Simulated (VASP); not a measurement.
Wanted: the native input for a VASP 6.6.1 run.

* Task: relaxation of cell and atoms
* Functional: PBE
* Potentials or basis: VASP PAW PBE potentials, release 64 (Na_pv, I)
* Cutoff: 600 eV
* k mesh: 8 × 8 × 8
* Occupations: gaussian, width 0.02 eV
* Spin: no spin polarisation
* Dipole correction: no
* Further INCAR settings: ALGO = Normal; EDIFF = 1e-06; IBRION = 2; EDIFFG = -0.01; NSW = 100; ISIF = 3

The structure of NaI lies in POSCAR:

```
NaI
1.0
    4.0745634149      0.0000000000      0.0000000000
    0.0000000000      4.0745634149      0.0000000000
    0.0000000000      0.0000000000      4.0745634149
Na I
1 1
Direct
    0.0000000000      0.0000000000      0.0000000000
    0.5000000000      0.5000000000      0.5000000000
```

The input as run:

INCAR

```
SYSTEM = NaI
PREC = Accurate ; ENCUT = 600
EDIFF = 1E-6 ; ISMEAR = 0
SIGMA = 0.02 ; LREAL = .False.
LASPH = .True. ; NELM = 60
ALGO = Normal ; ISIF = 3
LWAVE = .False. ; LCHARG = .False.
GGA = PE ; IBRION = 2
NSW = 100 ; EDIFFG = -0.01
```

KPOINTS

```
regular mesh
0
Gamma
  8 8 8
  0 0 0
```

Potentials or basis: VASP PAW PBE potentials, release 64 (Na_pv, I).

The run is started by

```bash
$ cat potpaw_PBE.64/Na_pv/POTCAR potpaw_PBE.64/I/POTCAR > POTCAR
$ mpirun -np 1 vasp_std > vasp.out
```

Results of the run:

```json
{
 "Relaxed volume": "33.64 Å³/atom",
 "Relaxed cell": "a = 4.067 Å, b = 4.067 Å, c = 4.067 Å, α = 90.00°, β = 90.00°, γ = 90.00°",
 "Space group after relaxing (to 0.1 Å)": "Pm-3m (No. 221)",
 "Energy gained by relaxing": "0.1 meV/atom",
 "Ionic steps": "3",
 "Pressure after relaxing": "0.0 GPa",
 "Band gap on the k mesh": "2.27 eV (least direct gap 2.83 eV)"
}
```

Caveat: spin-orbit coupling is left out, which moves the levels of the heavy elements.

It took 36 s on 1 thread of Intel(R) Xeon(R) Platinum 8259CL CPU @ 2.50GHz (Skylake/Cascade Lake), with other jobs on the host, peak memory 0.23 GiB.
